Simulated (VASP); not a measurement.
# Te2Mo (P6_3/mmc) in VASP: single point with PBE

Aim: the single point of Te2Mo with PBE.

Everything below comes from runs of VASP 6.6.1. Logs are shortened: lines on timing, memory, paths and dates and some standing lists are left out, and cuts for length are marked.

## 1. The cell of the first run

The structure is hexagonal, space group P6_3/mmc (No. 194). Conventional cell: a = 3.518 Å, b = 3.518 Å, c = 13.974 Å, α = 90.00°, β = 90.00°, γ = 120.00°. Within 3.7 Å of Te (site symmetry 3m) lie 3 Mo at 2.72 Å and 7 Te at 3.52 to 3.61 Å. Mo (site symmetry -6m2) has 6 Te at 2.72 Å and 6 Mo at 3.52 Å within 3.6 Å.

## 2. Single point, PBE

The input, INCAR:

```
PREC = Accurate
ENCUT = 500
EDIFF = 1E-6
ISMEAR = -1
SIGMA = 0.1
LREAL = False
LASPH = True
NELM = 120
ALGO = Normal
ISIF = 2
LWAVE = False
LCHARG = False
GGA = PE
NBANDS = 35
GGA_COMPAT = False
```

The input, KPOINTS:

```
regular mesh
0
Gamma
  7 7 1
```

The input, POSCAR:

```
Te2Mo
1.0
    3.5182000000      0.0000000000      0.0000000000
   -1.7591000000      3.0468505800      0.0000000000
    0.0000000000      0.0000000000     13.9736000000
Te Mo
4 2
Direct
    0.3333333333      0.6666666667      0.6210000000
    0.6666666667      0.3333333333      0.1210000000
    0.3333333333      0.6666666667      0.8790000000
    0.6666666667      0.3333333333      0.3790000000
    0.3333333333      0.6666666667      0.2500000000
    0.6666666667      0.3333333333      0.7500000000
```

Potentials or basis: VASP PAW PBE potentials, release 64 (Te, Mo_sv).

Command:

```
$ cat potpaw_PBE.64/Te/POTCAR potpaw_PBE.64/Mo_sv/POTCAR > POTCAR
$ mpirun -np 1 vasp_std > vasp.out
```

OUTCAR:

```text
PREC = Accurate
   ENCUT = 500
   EDIFF = 1E-6
   ISMEAR = -1
   LREAL = False
   LASPH = True
   NELM = 120
   ISIF = 2
   GGA = PE

 ion  position               nearest neighbor table
   1  0.333  0.667  0.621-   6 2.72   6 2.72   6 2.72   3 3.61
   2  0.667  0.333  0.121-   5 2.72   5 2.72   5 2.72   4 3.61
   3  0.333  0.667  0.879-   6 2.72   6 2.72   6 2.72   1 3.61
   4  0.667  0.333  0.379-   5 2.72   5 2.72   5 2.72   2 3.61
   5  0.333  0.667  0.250-   2 2.72   4 2.72   2 2.72   4 2.72   2 2.72   4 2.72
   6  0.667  0.333  0.750-   1 2.72   3 2.72   1 2.72   3 2.72   1 2.72   3 2.72

  LATTYP: Found a hexagonal cell.
 ALAT       =     3.5182000000
 C/A-ratio  =     3.9718037633

  Lattice vectors:

 A1 = (   3.5182000000,   0.0000000000,   0.0000000000)
 A2 = (  -1.7591000000,   3.0468505800,   0.0000000000)
 A3 = (   0.0000000000,   0.0000000000,  13.9736000000)

Analysis of symmetry for initial positions (statically):
=====================================================================
 Subroutine PRICEL returns:
 Original cell was already a primitive cell.

 Routine SETGRP: Setting up the symmetry group for a
 hexagonal supercell.

 Subroutine GETGRP returns: Found 24 space group operations
 (whereof 12 operations were pure point group operations)
 out of a pool of 24 trial point group operations.

The static configuration has the point symmetry D_3d.
 The point group associated with its full space group is D_6h.

Analysis of symmetry for dynamics (positions and initial velocities):
=====================================================================
 Subroutine PRICEL returns:
 Original cell was already a primitive cell.

 Routine SETGRP: Setting up the symmetry group for a
 hexagonal supercell.

 Subroutine GETGRP returns: Found 24 space group operations
 (whereof 12 operations were pure point group operations)
 out of a pool of 24 trial point group operations.

The dynamic configuration has the point symmetry D_3d.
 The point group associated with its full space group is D_6h.

 Subroutine INISYM returns: Found 24 space group operations
 (whereof 12 operations are pure point group operations),
 and found     1 'primitive' translations

----------------------------------------------------------------------------------------

                                     Primitive cell

  volume of cell :     149.7890

  direct lattice vectors                    reciprocal lattice vectors
     3.518200000  0.000000000  0.000000000     0.284236257  0.164103879  0.000000000
    -1.759100000  3.046850580  0.000000000     0.000000000  0.328207759  0.000000000
     0.000000000  0.000000000 13.973600000     0.000000000  0.000000000  0.071563520

  length of vectors
     3.518200000  3.518200004 13.973600000     0.328207759  0.328207759  0.071563520

  position of ions in fractional coordinates (direct lattice)
     0.333333333  0.666666667  0.621000000
     0.666666667  0.333333333  0.121000000
     0.333333333  0.666666667  0.879000000
     0.666666667  0.333333333  0.379000000
     0.333333333  0.666666667  0.250000000
     0.666666667  0.333333333  0.750000000

  ion indices of the primitive-cell ions
   primitive index   ion index
                 1           1
                 2           2
                 3           3
                 4           4
                 5           5
                 6           6

----------------------------------------------------------------------------------------

 KPOINTS: regular mesh

Automatic generation of k-mesh.
 Grid dimensions read from file:
 generate k-points for:    7    7    1

 Generating k-lattice:

  Cartesian coordinates                     Fractional coordinates (reciprocal lattice)
     0.040605180  0.023443411  0.000000000     0.142857143  0.000000000  0.000000000
     0.000000000  0.046886823  0.000000000     0.000000000  0.142857143  0.000000000
     0.000000000  0.000000000  0.071563520     0.000000000  0.000000000  1.000000000

  Length of vectors
     0.046886823  0.046886823  0.071563520

  Shift w.r.t. Gamma in fractional coordinates (k-lattice)
     0.000000000  0.000000000  0.000000000

 Subroutine IBZKPT returns following result:
 ===========================================

 Found      8 irreducible k-points:

 Following reciprocal coordinates:
            Coordinates               Weight
  0.000000  0.000000  0.000000      1.000000
  0.142857  0.000000  0.000000      6.000000
  0.285714  0.000000  0.000000      6.000000
  0.428571  0.000000  0.000000      6.000000
  0.142857  0.142857  0.000000      6.000000
  0.285714  0.142857  0.000000     12.000000
  0.428571  0.142857  0.000000      6.000000
  0.285714  0.285714  0.000000      6.000000
   k-points           NKPTS =      8   k-points in BZ     NKDIM =      8   number of bands    NBANDS=     35
   number of dos      NEDOS =    301   number of ions     NIONS =      6
   total plane-waves  NPLWV =  84672
   dimension x,y,z NGX =    28 NGY =   28 NGZ =  108
   dimension x,y,z NGXF=    56 NGYF=   56 NGZF=  216
   ions per type =               4   2
   NGX,Y,Z   is equivalent  to a cutoff of  13.23, 13.23, 12.85 a.u.
   NGXF,Y,Z  is equivalent  to a cutoff of  26.46, 26.46, 25.70 a.u.
 SYSTEM =  unknown system
   PREC   = accura    normal or accurate (medium, high low for compatibility)
   ISTART =      0    job   : 0-new  1-cont  2-samecut
   ICHARG =      2    charge: 1-file 2-atom 10-const
   ISPIN  =      1    spin polarized calculation?
   LNONCOLLINEAR =      F non collinear calculations
   LSORBIT =      F    spin-orbit coupling
   LASPH  =      T    aspherical Exc in radial PAW
   ENCUT  =  500.0 eV  36.75 Ry    6.06 a.u.   6.41  6.41 25.48*2*pi/ulx,y,z
   NELM   =    120;   NELMIN=  2; NELMDL= -5     # of ELM steps
   EDIFF  = 0.1E-05   stopping-criterion for ELM
   LREAL  =      F    real-space projection
   EDIFFG = 0.1E-04   stopping-criterion for IOM
   NSW    =      0    number of steps for IOM
   IBRION =     -1    ionic relax: 0-MD 1-quasi-New 2-CG
   NFREE  =      0    steps in history (QN), initial steepest desc. (CG)
   ISIF   =      2    stress and relaxation
   ISYM   =      2    0-nonsym 1-usesym 2-fastsym
   POTIM  = 0.5000    time-step for ionic-motion
   TEBEG  =    0.0;   TEEND  =   0.0 temperature during run
   PSTRESS=    0.0 pullay stress
   NELECT =      52.0000    total number of electrons
   NUPDOWN=      -1.0000    fix difference up-down
   EMIN   =  10.00;   EMAX   =-10.00  energy-range for DOS
   EFERMI =   0.00;   METHOD = LEGACY
   ISMEAR =    -1;   SIGMA  =   0.10  broadening in eV -4-tet -1-fermi 0-gaus
   EFERMI_NEDOS =   21; number of points for ismear=-14 and -15
   IALGO  =     38    algorithm
   IMIX   =      4    mixing-type and parameters
     AMIX     =   0.40;   BMIX     =  1.00
     AMIX_MAG =   1.60;   BMIX_MAG =  1.00
  volume/ion in A,a.u.               =      24.96       168.47
  Fermi-wavevector in a.u.,A,eV,Ry     =   1.150578  2.174277 18.011787  1.323829
  Thomas-Fermi vector in A             =   2.287241
   LORBIT       =      0    0 simple, 1 ext, 2 COOP (PROOUT), +10 PAW based schemes
   GGA     = PE    functional components
   LHFCALC =     F    Hartree Fock is set to
   AEXX    =    0.0000 exact exchange contribution
   IVDW    =     0    specifies the selected vdW correction
   LEPSILON=     F    determine dielectric tensor
   LRPA    =     F    only Hartree local field effects (RPA)
 non-spin polarized calculation
  energy-cutoff  :      500.00
  volume of cell :      149.79
 maximum number of plane-waves:      3831
 NGX is ok and might be reduce to    28

 number of electron      51.9999997 magnetization

 Free energy of the ion-electron system (eV)
  ---------------------------------------------------
  ext. energy  EPLUGINS =         0.00000000
  ---------------------------------------------------
  free energy    TOTEN  =       -35.93101167 eV

  energy without entropy =      -35.92529177  energy(sigma->0) =      -35.92815172

 E-fermi :   8.5071     XC(G=0): -10.4400

 val. band max:        8.1597603773   @ k =   0.0000   0.0000   0.0000
 cond. band min:       8.9942082379   @ k =   0.2857   0.1429   0.0000
 fundamental gap:      0.8344478606
 Fermi energy:         8.5070647253

 k-point     1 :       0.0000    0.0000    0.0000
  band No.  band energies     occupation
      1     -52.6609      2.00000
      2     -52.6609      2.00000
      3     -26.8266      2.00000
      4     -26.8266      2.00000
      5     -26.7056      2.00000
      6     -26.7056      2.00000
[... 27 lines left out ...]
     34      11.5456      0.00000
     35      13.8623      0.00000

 k-point     2 :       0.1429    0.0000    0.0000
  band No.  band energies     occupation
      1     -52.6590      2.00000
      2     -52.6590      2.00000
      3     -26.8211      2.00000
      4     -26.8211      2.00000
      5     -26.7303      2.00000
      6     -26.7303      2.00000
[... 27 lines left out ...]
     34      11.4801      0.00000
     35      14.5542      0.00000

 k-point     3 :       0.2857    0.0000    0.0000
  band No.  band energies     occupation
      1     -52.6549      2.00000
      2     -52.6549      2.00000
      3     -26.8088      2.00000
      4     -26.8088      2.00000
      5     -26.7854      2.00000
      6     -26.7854      2.00000
[... 27 lines left out ...]
     34      11.8480      0.00000
     35      13.9112      0.00000

 k-point     4 :       0.4286    0.0000    0.0000
  band No.  band energies     occupation
      1     -52.6516      2.00000
      2     -52.6516      2.00000
      3     -26.8292      2.00000
      4     -26.8292      2.00000
      5     -26.7989      2.00000
      6     -26.7989      2.00000
[... 27 lines left out ...]
     34      12.0155      0.00000
     35      12.0925      0.00000

 k-point     5 :       0.1429    0.1429    0.0000
  band No.  band energies     occupation
      1     -52.6561      2.00000
      2     -52.6560      2.00000
      3     -26.8122      2.00000
      4     -26.8122      2.00000
      5     -26.7667      2.00000
      6     -26.7667      2.00000
[... 27 lines left out ...]
     34      11.8613      0.00000
     35      15.0020      0.00000

 k-point     6 :       0.2857    0.1429    0.0000
  band No.  band energies     occupation
      1     -52.6523      2.00000
      2     -52.6523      2.00000
      3     -26.8092      2.00000
      4     -26.8092      2.00000
      5     -26.8011      2.00000
      6     -26.8011      2.00000
[... 27 lines left out ...]
     34      12.3122      0.00000
     35      13.0528      0.00000

 k-point     7 :       0.4286    0.1429    0.0000
  band No.  band energies     occupation
      1     -52.6506      2.00000
      2     -52.6506      2.00000
      3     -26.8277      2.00000
      4     -26.8277      2.00000
      5     -26.7962      2.00000
      6     -26.7962      2.00000
[... 27 lines left out ...]
     34      12.3540      0.00000
     35      12.3775      0.00000

 k-point     8 :       0.2857    0.2857    0.0000
  band No.  band energies     occupation
      1     -52.6502      2.00000
      2     -52.6502      2.00000
      3     -26.8114      2.00000
      4     -26.8114      2.00000
      5     -26.7950      2.00000
      6     -26.7950      2.00000
[... 27 lines left out ...]
     34      12.3712      0.00000
     35      12.8074      0.00000

------------------------ aborting loop because EDIFF is reached ----------------------------------------

  FORCE on cell =-STRESS in cart. coord.  units (eV):
  Direction    XX          YY          ZZ          XY          YZ          ZX
  --------------------------------------------------------------------------------------
  -------------------------------------------------------------------------------------
  Total        2.5386452      2.5386452      3.6220802      0.0000000      0.0000000      0.0000000
  in kB       27.1539238     27.1539239     38.7425905      0.0000000      0.0000000      0.0000000
  external PRESSURE =      31.0168128 kB  Pullay stress =       0.0000000 kB

 VOLUME and BASIS-vectors are now :
 -----------------------------------------------------------------------------
  energy-cutoff  :      500.00
  volume of cell :      149.79
      direct lattice vectors                 reciprocal lattice vectors
     3.518200000  0.000000000  0.000000000     0.284236257  0.164103879  0.000000000
    -1.759100000  3.046850580  0.000000000     0.000000000  0.328207759  0.000000000
     0.000000000  0.000000000 13.973600000     0.000000000  0.000000000  0.071563520

 POSITION                                       TOTAL-FORCE (eV/Angst)
 -----------------------------------------------------------------------------------
     -0.00000      2.03123      8.67761         0.000000     -0.000000     -0.152628
      1.75910      1.01562      1.69081         0.000000      0.000000     -0.152628
     -0.00000      2.03123     12.28279         0.000000      0.000000      0.152628
      1.75910      1.01562      5.29599         0.000000      0.000000      0.152628
     -0.00000      2.03123      3.49340         0.000000     -0.000000      0.000000
      1.75910      1.01562     10.48020        -0.000000      0.000000      0.000000
 -----------------------------------------------------------------------------------
    total drift:                               -0.000000      0.000000     -0.000000

  FREE ENERGIE OF THE ION-ELECTRON SYSTEM (eV)
  ---------------------------------------------------
  free  energy   TOTEN  =       -35.9310116726 eV

  energy  without entropy=      -35.9252917697  energy(sigma->0) =      -35.92815172
```

It took 56 s on 1 thread of Intel Xeon 8481C, shared host; peak memory 0.28 GiB.

What came out:

* Free energy: -35.9310 eV
* Pressure: 3.1 GPa
* Largest force: 0.153 eV/Å
* Band gap on the k mesh: 0.83 eV (least direct gap 1.25 eV)

Forces in eV/Å, atoms in the order of the input:
```
Te   0.000  0.000 -0.153
Te   0.000  0.000 -0.153
Te   0.000  0.000  0.153
Te   0.000  0.000  0.153
Mo   0.000  0.000  0.000
Mo   0.000  0.000  0.000
```

Stress tensor (GPa, compression positive):
```
2.72 0.00 0.00
0.00 2.72 0.00
0.00 0.00 3.87
```

Caveat: the k points lie up to 0.45 Å⁻¹ apart; spin-orbit coupling is left out, which moves the levels of the heavy elements; this functional lacks dispersion, which binds layers or chains, so the pressure and a relaxed spacing across them are unreliable. A k mesh can miss the band edges.
